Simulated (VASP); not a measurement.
**H4CO: single point with r2SCAN+D3(BJ)**

The system is H4CO.

```
C O H
1.0
     8.05483    0.00000    0.00000
     0.00000    8.05483    0.00000
     0.00000    0.00000    8.05483
C O H
6 6 24
Cartesian
  2.8282 1.8807 4.8718
  4.0180 5.0479 2.0357
  7.4268 1.9239 6.8736
  3.8068 1.0915 0.4161
  7.1129 1.0728 2.7641
  0.6456 5.6542 3.9306
  3.6185 1.9801 3.6424
  2.7267 4.3690 2.5410
  6.1507 1.7526 6.1098
  4.5660 0.1040 -0.4323
  5.7752 0.2520 2.9047
  0.3186 5.0793 2.7172
  1.9024 2.2847 4.7275
  4.1205 1.2682 3.2928
  2.7955 0.8729 5.2273
  3.1652 2.6191 5.7904
  3.9640 6.0492 2.2963
  3.1477 3.7079 3.1126
  4.6494 4.8188 2.9078
  4.3438 4.6435 1.0761
  7.5789 0.9124 7.3628
  5.7489 2.5285 5.6056
  8.0718 2.3727 6.1443
  7.4375 2.6111 7.7127
  2.9952 0.6492 0.8798
  5.1408 0.6975 -0.9927
  4.4508 1.8613 0.7946
  2.9390 1.6152 -0.4277
  6.9317 2.1190 2.5213
  6.2562 -0.6618 2.6366
  7.6685 1.2665 3.7540
  7.5418 0.5998 1.8422
  -0.3032 5.5042 4.6352
  1.1413 4.7460 2.2977
  1.2985 5.0867 4.6789
  0.9061 6.7485 3.8992
```

* Program: VASP 6.6.1
* Task: single point
* Functional: r2SCAN
* Dispersion: D3(BJ)
* Potentials or basis: VASP PAW PBE potentials, release 64 (C, O, H)
* Cutoff: 520 eV
* k mesh: 1 × 1 × 1
* Occupations: fermi-dirac, width 0.05 eV
* Spin: no spin polarisation
* Dipole correction: no
* Further INCAR settings: LREAL = Auto; ALGO = Normal; EDIFF = 1e-06; NBANDS = 66

The pressure is -3.0 GPa. The largest force is 6.512 eV/Å, the band gap on the k mesh is 4.59 eV and the dispersion energy per atom is -0.013 eV.

Forces on the atoms (eV/Å):
```
C    3.703  0.781  1.294
C   -1.104 -2.751  2.704
C   -1.744 -0.501 -0.320
C   -0.962  0.323 -6.432
C   -1.308 -0.030  0.255
C   -1.996 -0.261  3.751
O   -1.727  2.816  1.471
O    2.317  0.929 -1.225
O   -0.321  0.741  0.345
O   -0.568  1.827  1.384
O    4.304 -1.522 -0.839
O   -0.179 -0.305 -0.664
H   -2.753  0.659 -1.119
H    0.856 -1.830  0.288
H   -0.036 -0.578  0.365
H    0.230 -1.815 -2.147
H   -0.766  2.444 -1.145
H   -0.640 -0.709 -0.207
H    0.923 -0.778 -0.836
H   -0.097  0.570  0.185
H    0.402  1.031 -1.346
H    1.321 -1.047  1.235
H    1.256 -0.666 -0.162
H   -0.848  0.495  0.222
H   -0.498 -1.355  2.276
H   -0.524 -0.572  0.253
H   -0.128  0.168  0.729
H    2.541 -0.402  1.840
H   -0.899  0.029 -0.449
H   -2.340  2.622  1.050
H   -0.474 -1.598 -1.400
H    0.599  0.488  1.412
H    1.130  1.028 -1.526
H    0.072  0.158  0.399
H    0.312  0.538 -1.641
H   -0.054 -0.928  0.003
```

Stress tensor (GPa, compression positive):
```
-2.43 -0.53 -0.49
-0.53 -2.04 -0.92
-0.49 -0.92 -4.53
```

Levels at points of the mesh, in eV from the valence-band top:
```tsv
k point	band 38	band 39	band 40	band 41	band 42	band 43	band 44	band 45	band 46	band 47
(0.00, 0.00, 0.00)	-1.08	-1.00	-0.89	-0.45	0.00	4.59	5.43	5.75	6.12	6.34
```

Wall time 3.3 min on 1 thread of Intel(R) Xeon(R) Platinum 8488C (Sapphire Rapids), on a shared host, peak memory 0.54 GiB.

Caveat: the k points lie up to 0.78 Å⁻¹ apart; the atoms stand as in a frame of molecular dynamics; the PAW data sets were made with another functional, which shifts forces and pressure a little.
